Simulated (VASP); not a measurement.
# CO in VASP: further runs

The runs below take CO through single point, with r2SCAN+D3(BJ).

All numbers are computed with VASP 6.6.1; they aren't measurements. Logs are shortened: lines on timing, memory, paths and dates and some standing lists are left out, and cuts for length are marked.

### 1 The cell of the first run

The cell holds a disordered packing, 16 atoms: a = 7.742 Å, b = 7.742 Å, c = 7.742 Å, α = 90.00°, β = 90.00°, γ = 90.00°.

### 2 Single point, r2SCAN+D3(BJ)

Contents of POSCAR:

```
CO
1.0
    7.7417530000      0.0000000000      0.0000000000
    0.0000000000      7.7417530000      0.0000000000
    0.0000000000      0.0000000000      7.7417530000
O C
8 8
Direct
    0.7742174156      0.7274063122      0.5237960963
    0.9368937500      0.5365322298      0.8853033673
    0.2536505621      1.0913548908      0.6174441370
    0.1307326648      0.0195950452      0.1099880092
    0.2064519496      0.3740238161      0.3399617632
    0.6567375632      0.4670518421      0.1523040066
    0.6640356519      0.9048079937      0.9966864094
    0.6683370033      0.2562985412      0.5867404966
    0.8674908641      0.7521164780      0.4154097916
    1.0580161883      0.6080664160      0.8614457217
    0.2893659873      0.9643552307      0.6606643224
    0.0293473584      0.0144411737      0.0191687852
    0.2508346624      0.4742853460      0.4345785767
    0.6983043763      0.3316303168      0.1077404562
    0.6352308063      0.8404943945      0.8664316725
    0.5618107423      0.3471694331      0.5534276281
```

Contents of INCAR.step1:

```
SYSTEM = CO
  PREC = Accurate
  ENCUT = 520
  ISMEAR = -1
  SIGMA = 0.002
  LREAL = Auto
  LASPH = .TRUE.
  NELM = 80
  NBANDS = 54
  GGA = PE
  ALGO = Normal
  EDIFF = 1E-4
  LWAVE = .TRUE.
  LCHARG = .FALSE.
```

Contents of INCAR.step2:

```
SYSTEM = CO
  PREC = Accurate
  ENCUT = 520
  EDIFF = 1E-6
  ISMEAR = -1
  SIGMA = 0.002
  LREAL = Auto
  LASPH = .TRUE.
  NELM = 80
  ALGO = Normal
  ISIF = 2
  LWAVE = .FALSE.
  LCHARG = .TRUE.
  METAGGA = R2SCAN
  LMIXTAU = .TRUE.
  IVDW = 12
  VDW_S6 = 1.0
  VDW_S8 = 0.78981345
  VDW_A1 = 0.49484001
  VDW_A2 = 5.73083694
  LELF = .TRUE.
  LVHAR = .TRUE.
  NBANDS = 54
  ISTART = 1
```

Contents of KPOINTS:

```
regular mesh
0
G
  1 1 1
  0 0 0
```

Potentials or basis: VASP PAW PBE potentials, release 64 (O, C).

Run with:

```sh
> cat potpaw_PBE.64/O/POTCAR potpaw_PBE.64/C/POTCAR > POTCAR
> cp INCAR.step1 INCAR
> mpirun -np 1 vasp_gam > vasp.out
> cp INCAR.step2 INCAR
> mpirun -np 1 vasp_gam > vasp.out
```

OUTCAR:

```text
SYSTEM = CO
   PREC = Accurate
   ENCUT = 520
   EDIFF = 1E-6
   ISMEAR = -1
   LREAL = Auto
   LASPH = .TRUE.
   NELM = 80
   ISIF = 2
   METAGGA = R2SCAN
   IVDW = 12
   ISTART = 1
 IVDW          = 12

 ion  position               nearest neighbor table
   1  0.774  0.727  0.524-   9 1.12
   2  0.937  0.537  0.885-  10 1.10
   3  0.254  0.091  0.617-  11 1.07
   4  0.131  0.020  0.110-  12 1.05
   5  0.206  0.374  0.340-  13 1.12
   6  0.657  0.467  0.152-  14 1.15
[... 8 lines left out ...]
  15  0.635  0.840  0.866-   7 1.15
  16  0.562  0.347  0.553-   8 1.11

  LATTYP: Found a simple cubic cell.
 ALAT       =     7.7417530000

  Lattice vectors:

 A1 = (   7.7417530000,   0.0000000000,   0.0000000000)
 A2 = (   0.0000000000,   7.7417530000,   0.0000000000)
 A3 = (   0.0000000000,   0.0000000000,   7.7417530000)

Analysis of symmetry for initial positions (statically):
=====================================================================
 Subroutine PRICEL returns:
 Original cell was already a primitive cell.

 Routine SETGRP: Setting up the symmetry group for a
 simple cubic supercell.

 Subroutine GETGRP returns: Found  1 space group operations
 (whereof  1 operations were pure point group operations)
 out of a pool of 48 trial point group operations.

The static configuration has the point symmetry C_1 .

Analysis of symmetry for dynamics (positions and initial velocities):
=====================================================================
 Subroutine PRICEL returns:
 Original cell was already a primitive cell.

 Routine SETGRP: Setting up the symmetry group for a
 simple cubic supercell.

 Subroutine GETGRP returns: Found  1 space group operations
 (whereof  1 operations were pure point group operations)
 out of a pool of 48 trial point group operations.

The dynamic configuration has the point symmetry C_1 .

 Subroutine INISYM returns: Found  1 space group operations
 (whereof  1 operations are pure point group operations),
 and found     1 'primitive' translations

----------------------------------------------------------------------------------------

                                     Primitive cell

  volume of cell :     463.9999

  direct lattice vectors                    reciprocal lattice vectors
     7.741753000  0.000000000  0.000000000     0.129169711  0.000000000  0.000000000
     0.000000000  7.741753000  0.000000000     0.000000000  0.129169711  0.000000000
     0.000000000  0.000000000  7.741753000     0.000000000  0.000000000  0.129169711

  length of vectors
     7.741753000  7.741753000  7.741753000     0.129169711  0.129169711  0.129169711

  position of ions in fractional coordinates (direct lattice)
     0.774217416  0.727406312  0.523796096
     0.936893750  0.536532230  0.885303367
     0.253650562  0.091354891  0.617444137
     0.130732665  0.019595045  0.109988009
     0.206451950  0.374023816  0.339961763
     0.656737563  0.467051842  0.152304007
[... 8 lines left out ...]
     0.635230806  0.840494394  0.866431672
     0.561810742  0.347169433  0.553427628

  ion indices of the primitive-cell ions
   primitive index   ion index
                 1           1
                 2           2
                 3           3
                 4           4
                 5           5
                 6           6
[... 8 lines left out ...]
                15          15
                16          16

----------------------------------------------------------------------------------------

 KPOINTS: regular mesh

Automatic generation of k-mesh.
 Grid dimensions read from file:
 generate k-points for:    1    1    1

 Generating k-lattice:

  Cartesian coordinates                     Fractional coordinates (reciprocal lattice)
     0.129169711  0.000000000  0.000000000     1.000000000  0.000000000  0.000000000
     0.000000000  0.129169711  0.000000000     0.000000000  1.000000000  0.000000000
     0.000000000  0.000000000  0.129169711     0.000000000  0.000000000  1.000000000

  Length of vectors
     0.129169711  0.129169711  0.129169711

  Shift w.r.t. Gamma in fractional coordinates (k-lattice)
     0.000000000  0.000000000  0.000000000

 Subroutine IBZKPT returns following result:
 ===========================================

 Found      1 irreducible k-points:

 Following reciprocal coordinates:
            Coordinates               Weight
  0.000000  0.000000  0.000000      1.000000
   k-points           NKPTS =      1   k-points in BZ     NKDIM =      1   number of bands    NBANDS=     54
   number of dos      NEDOS =    301   number of ions     NIONS =     16
   total plane-waves  NPLWV = 216000
   dimension x,y,z NGX =    60 NGY =   60 NGZ =   60
   dimension x,y,z NGXF=   120 NGYF=  120 NGZF=  120
   ions per type =               8   8
   NGX,Y,Z   is equivalent  to a cutoff of  12.88, 12.88, 12.88 a.u.
   NGXF,Y,Z  is equivalent  to a cutoff of  25.77, 25.77, 25.77 a.u.
 SYSTEM =  CO
   PREC   = accura    normal or accurate (medium, high low for compatibility)
   ISTART =      1    job   : 0-new  1-cont  2-samecut
   ICHARG =      0    charge: 1-file 2-atom 10-const
   ISPIN  =      1    spin polarized calculation?
   LNONCOLLINEAR =      F non collinear calculations
   LSORBIT =      F    spin-orbit coupling
   LASPH  =      T    aspherical Exc in radial PAW
   ENCUT  =  520.0 eV  38.22 Ry    6.18 a.u.  14.39 14.39 14.39*2*pi/ulx,y,z
   NELM   =     80;   NELMIN=  2; NELMDL=  0     # of ELM steps
   EDIFF  = 0.1E-05   stopping-criterion for ELM
   LREAL  =      T    real-space projection
   EDIFFG = 0.1E-04   stopping-criterion for IOM
   NSW    =      0    number of steps for IOM
   IBRION =     -1    ionic relax: 0-MD 1-quasi-New 2-CG
   NFREE  =      0    steps in history (QN), initial steepest desc. (CG)
   ISIF   =      2    stress and relaxation
   ISYM   =      2    0-nonsym 1-usesym 2-fastsym
   POTIM  = 0.5000    time-step for ionic-motion
   TEBEG  =    0.0;   TEEND  =   0.0 temperature during run
   PSTRESS=    0.0 pullay stress
   NELECT =      80.0000    total number of electrons
   NUPDOWN=      -1.0000    fix difference up-down
   EMIN   =  10.00;   EMAX   =-10.00  energy-range for DOS
   EFERMI =   0.00;   METHOD = LEGACY
   ISMEAR =    -1;   SIGMA  =   0.00  broadening in eV -4-tet -1-fermi 0-gaus
   EFERMI_NEDOS =   21; number of points for ismear=-14 and -15
   IALGO  =     38    algorithm
   IMIX   =      4    mixing-type and parameters
     AMIX     =   0.40;   BMIX     =  1.00
     AMIX_MAG =   1.60;   BMIX_MAG =  1.00
  volume/ion in A,a.u.               =      29.00       195.70
  Fermi-wavevector in a.u.,A,eV,Ry     =   0.911169  1.721859 11.295946  0.830229
  Thomas-Fermi vector in A             =   2.035417
   LORBIT       =      0    0 simple, 1 ext, 2 COOP (PROOUT), +10 PAW based schemes
   METAGGA = R2SCAN    functional components
   LHFCALC =     F    Hartree Fock is set to
   AEXX    =    0.0000 exact exchange contribution
   IVDW    =    12    specifies the selected vdW correction
   LEPSILON=     F    determine dielectric tensor
   LRPA    =     F    only Hartree local field effects (RPA)
 non-spin polarized calculation
  energy-cutoff  :      520.00
  volume of cell :      464.00
 maximum number of plane-waves:      6267
 NGX is ok and might be reduce to    60

 number of electron      79.9999998 magnetization

 Free energy of the ion-electron system (eV)
  ---------------------------------------------------
  ext. energy  EPLUGINS =         0.00000000
  ---------------------------------------------------
  free energy    TOTEN  =      -130.73318977 eV

  energy without entropy =     -130.73318977  energy(sigma->0) =     -130.73318977

 E-fermi :  -5.9127     XC(G=0):  -5.4335

 val. band max:       -5.9614712061   @ k =   0.0000   0.0000   0.0000
 cond. band min:       0.4946199439   @ k =   0.0000   0.0000   0.0000
 fundamental gap:      6.4560911499
 Fermi energy:        -5.9126586872

 k-point     1 :       0.0000    0.0000    0.0000
  band No.  band energies     occupation
      1     -29.3293      2.00000
      2     -29.1496      2.00000
      3     -28.7383      2.00000
      4     -28.6422      2.00000
      5     -28.3613      2.00000
      6     -28.1533      2.00000
[... 44 lines left out ...]
     51       1.5215      0.00000
     52       1.5847      0.00000
 [bands above 52 left out]

------------------------ aborting loop because EDIFF is reached ----------------------------------------

 Edisp (eV)   -0.38470

 E8    (eV) :    -0.0744

  FORCE on cell =-STRESS in cart. coord.  units (eV):
  Direction    XX          YY          ZZ          XY          YZ          ZX
  --------------------------------------------------------------------------------------
  -------------------------------------------------------------------------------------
  Total      14.99752     9.90366     7.95809    -0.52435    -3.73085     6.99930
  in kB      51.78595    34.19703    27.47902    -1.81057   -12.88249    24.16837
  external pressure =       37.82 kB  Pullay stress =        0.00 kB

 VOLUME and BASIS-vectors are now :
 -----------------------------------------------------------------------------
  energy-cutoff  :      520.00
  volume of cell :      464.00
      direct lattice vectors                 reciprocal lattice vectors
     7.741753000  0.000000000  0.000000000     0.129169711  0.000000000  0.000000000
     0.000000000  7.741753000  0.000000000     0.000000000  0.129169711  0.000000000
     0.000000000  0.000000000  7.741753000     0.000000000  0.000000000  0.129169711

 POSITION                                       TOTAL-FORCE (eV/Angst)
 -----------------------------------------------------------------------------------
      5.99380      5.63140      4.05510        -0.869825     -0.307479      0.929553
      7.25320      4.15370      6.85380        -3.505770     -2.097025      0.615186
      1.96370      0.70725      4.78010        -2.378294      8.350560     -2.840027
      1.01210      0.15170      0.85150         9.673312      0.495250      8.735011
      1.59830      2.89560      2.63190        -0.586387     -1.425151     -1.387880
      5.08430      3.61580      1.17910         0.419505     -1.486487     -0.474820
[... 8 lines left out ...]
      4.91780      6.50690      6.70770         0.226099      0.572801      1.291650
      4.34940      2.68770      4.28450        -1.634972      1.598359     -0.494672
 -----------------------------------------------------------------------------------
    total drift:                               -0.004875     -0.004805     -0.027681

  FREE ENERGIE OF THE ION-ELECTRON SYSTEM (eV)
  ---------------------------------------------------
  free  energy   TOTEN  =      -131.1178900614 eV

  energy  without entropy=     -131.1178900614  energy(sigma->0) =     -131.11789006
```

It took 4.3 min on 1 thread of AMD EPYC 7R43 (Zen 3), shared host; peak memory 0.46 GiB.

Results:

| Item | Value |
| --- | --- |
| Free energy | -131.1179 eV |
| Pressure | 3.8 GPa |
| Largest force | 13.043 eV/Å |
| Dispersion energy per atom | -0.024 eV |

Forces in eV/Å, atoms in the order of the input:
```
O   -0.870 -0.307  0.930
O   -3.506 -2.097  0.615
O   -2.378  8.351 -2.840
O    9.673  0.495  8.735
O   -0.586 -1.425 -1.388
O    0.420 -1.486 -0.475
O   -0.430 -0.630 -1.107
O    2.048 -1.752  0.656
C    0.950  0.278 -1.093
C    3.584  2.097 -0.655
C    2.313 -8.376  2.823
C   -9.484 -0.452 -8.729
C    0.184  1.645  1.202
C   -0.508  1.488  0.528
C    0.226  0.573  1.292
C   -1.635  1.598 -0.495
```

Stress tensor (GPa, compression positive):
```
 5.18 -0.18  2.42
-0.18  3.42 -1.29
 2.42 -1.29  2.75
```

Levels at points of the mesh, in eV from the Fermi level:
```tsv
k point	band 38	band 39	band 40	band 41	band 42	band 43
(0.00, 0.00, 0.00)	-0.45	-0.32	-0.05	6.41	6.45	6.55
```

Caveat: the k points lie up to 0.81 Å⁻¹ apart, too coarse for converged energies, forces and pressures; the atoms stand as in a frame of molecular dynamics; the PAW data sets were made with another functional, which shifts forces and pressure a little.

(Continued in part 2 of 2.)
